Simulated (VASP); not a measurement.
# CoSi2 (I4mm) in VASP: further runs, part 2 of 2

VASP 6.6.1. Earlier steps stand in the parts before.

**5. Single point, PBEsol (all Si atoms moved +0.025 Å, as atom 2 along Cartesian [0 1 0])**

The input, INCAR:

```
SYSTEM = CoSi2
PREC = Accurate
ENCUT = 520
EDIFF = 1E-7
ISMEAR = 0
SIGMA = 0.15
LREAL = .FALSE.
LASPH = .TRUE.
NELM = 100
ALGO = Normal
ISIF = 2
LWAVE = .FALSE.
LCHARG = .FALSE.
GGA = PS
NBANDS = 16
```

The input, KPOINTS:

```
regular mesh
0
G
  16 16 16
  0 0 0
```

The input, POSCAR:

```
CoSi2
1.0
    0.0000000000      2.6562539720      2.6562539720
    2.6562539720      0.0000000000      2.6562539720
    2.6562539720      2.6562539720      0.0000000000
Co Si
1 2
Direct
    0.0000000000      0.0000000000      0.0000000000
    0.2547058753      0.2452941247      0.2547058753
    0.7547058753      0.7452941247      0.7547058753
```

Potentials or basis: VASP PAW PBE potentials, release 64 (Co, Si).

Command:

```console
> cat potpaw_PBE.64/Co/POTCAR potpaw_PBE.64/Si/POTCAR > POTCAR
> mpirun -np 1 vasp_std > vasp.out
```

OUTCAR:

```text
SYSTEM = CoSi2
   PREC = Accurate
   ENCUT = 520
   EDIFF = 1E-7
   ISMEAR = 0
   LREAL = .FALSE.
   LASPH = .TRUE.
   NELM = 100
   ISIF = 2
   GGA = PS

 ion  position               nearest neighbor table
   1  0.000  0.000  0.000-   3 2.29   3 2.29   2 2.29   2 2.29   3 2.31   3 2.31   2 2.31   2 2.31

   2  0.255  0.245  0.255-   1 2.29   1 2.29   1 2.31   1 2.31   3 2.66   3 2.66   3 2.66   3 2.66
                             3 2.66   3 2.66
   3  0.755  0.745  0.755-   1 2.29   1 2.29   1 2.31   1 2.31   2 2.66   2 2.66   2 2.66   2 2.66
                             2 2.66   2 2.66

[... 654 lines left out ...]
  --------------------------------------------------------------------------------------
  -------------------------------------------------------------------------------------
  Total        0.0334915      0.0261859      0.0334915     -0.0000000      0.0000000     -0.0000000
  in kB        1.4315500      1.1192827      1.4315500     -0.0000000      0.0000000     -0.0000000
  external PRESSURE =       1.3274609 kB  Pullay stress =       0.0000000 kB

 VOLUME and BASIS-vectors are now :
 -----------------------------------------------------------------------------
  energy-cutoff  :      520.00
  volume of cell :       37.48
      direct lattice vectors                 reciprocal lattice vectors
     0.000000000  2.656253972  2.656253972    -0.188235013  0.188235013  0.188235013
     2.656253972  0.000000000  2.656253972     0.188235013 -0.188235013  0.188235013
     2.656253972  2.656253972  0.000000000     0.188235013  0.188235013 -0.188235013

 POSITION                                       TOTAL-FORCE (eV/Angst)
 -----------------------------------------------------------------------------------
      0.00000      0.00000      0.00000         0.000000      0.315213      0.000000
      1.32813      1.35313      1.32813         0.000000     -0.157607      0.000000
      3.98438      4.00938      3.98438         0.000000     -0.157607      0.000000
 -----------------------------------------------------------------------------------
    total drift:                               -0.000001      0.000064     -0.000001

  FREE ENERGIE OF THE ION-ELECTRON SYSTEM (eV)
  ---------------------------------------------------
  free  energy   TOTEN  =       -20.9833148088 eV

  energy  without entropy=      -20.9720794654  energy(sigma->0) =      -20.97769714
```

OSZICAR:

```text
N       E                     dE             d eps       ncg     rms          rms(c)
DAV:   1     0.588345410235E+02    0.58835E+02   -0.68196E+03 11256   0.102E+03
DAV:   2    -0.194312922008E+02   -0.78266E+02   -0.69676E+02 12456   0.202E+02
DAV:   3    -0.225620584109E+02   -0.31308E+01   -0.30712E+01 14616   0.449E+01
DAV:   4    -0.226160219907E+02   -0.53964E-01   -0.53939E-01 13312   0.562E+00
DAV:   5    -0.226177027746E+02   -0.16808E-02   -0.16807E-02 14744   0.103E+00    0.154E+01
DAV:   6    -0.262564342237E+02   -0.36387E+01   -0.26423E+01 11912   0.107E+02    0.178E+01
DAV:   7    -0.210328148949E+02    0.52236E+01   -0.11704E+01 14096   0.834E+01    0.341E+00
DAV:   8    -0.210208124634E+02    0.12002E-01   -0.78159E-01 13504   0.571E+00    0.193E+00
DAV:   9    -0.209838404762E+02    0.36972E-01   -0.90083E-02 13224   0.558E+00    0.496E-01
DAV:  10    -0.209835238857E+02    0.31659E-03   -0.68823E-03 15864   0.133E+00    0.142E-01
DAV:  11    -0.209833027336E+02    0.22115E-03   -0.85728E-04 15272   0.534E-01    0.395E-02
DAV:  12    -0.209833172734E+02   -0.14540E-04   -0.55818E-05 13448   0.546E-02    0.161E-02
DAV:  13    -0.209833146362E+02    0.26371E-05   -0.50481E-06 16736   0.374E-02    0.654E-03
DAV:  14    -0.209833147644E+02   -0.12816E-06   -0.83689E-07 16912   0.948E-03    0.258E-03
DAV:  15    -0.209833148088E+02   -0.44460E-07   -0.52273E-08  7760   0.427E-03
   1 F= -.20983315E+02 E0= -.20977697E+02  d E =-.112353E-01
```

Run time: 4.1 min. Hardware: 1 thread of Intel Xeon 8259CL, shared host; peak memory 0.32 GiB.

What came out:

| Item | Value |
| --- | --- |
| Free energy | -20.9833 eV |
| Pressure | 0.1 GPa |
| Largest force | 0.315 eV/Å |
| Band gap on the k mesh | zero (an odd number of electrons rules out a gap without spin polarisation) |

Forces on the atoms (eV/Å):
```
Co   0.000  0.315  0.000
Si   0.000 -0.158  0.000
Si   0.000 -0.158  0.000
```

Levels at points of the mesh, in eV from the Fermi level:
```csv
k point,band 7,band 8,band 9,band 10,band 11,band 12
"(0.00, 0.00, 0.00)",1.04,3.41,3.41,3.45,3.54,3.57
"(0.50, 0.00, 0.00)",-1.69,-0.46,-0.46,2.74,3.51,3.52
"(0.50, 0.50, 0.00)",-2.03,-1.99,-1.37,1.69,2.90,8.63
"(0.50, 0.00, 0.50)",-2.03,-1.99,-1.37,1.69,2.90,8.63
```

Caveat: the cell differs from its parent crystal (all Si atoms moved +0.025 Å, as atom 2 along Cartesian [0 1 0]); the PAW data sets were made with another functional, which shifts forces and pressure a little; the run has no spin polarisation. Spin polarisation is off, so any magnetic state and its effect on volume and gap are missing.

**6. The runs side by side**

| cell | gap on the mesh (eV) | pressure (GPa) | largest force (eV/Å) |
| --- | --- | --- | --- |
| as given, atomic positions A | none | 0.9 | 1.26 |
| as given, atomic positions B | none | 0.2 | 0.63 |
| as given, atomic positions C | none | 0.5 | 0.95 |
| as given, atomic positions D | none | 0.1 | 0.32 |

Alike in all rows: task single point; level PBEsol; potentials or basis VASP PAW PBE potentials, release 64 (Co, Si); no spin polarisation; k mesh 16 × 16 × 16; cutoff (eV) 520; smearing gaussian 0.15 eV.

Caveats: the PAW data sets were made with another functional, which shifts forces and pressure a little; the run has no spin polarisation.

Absolute energies hang on the potentials; compare differences alone.
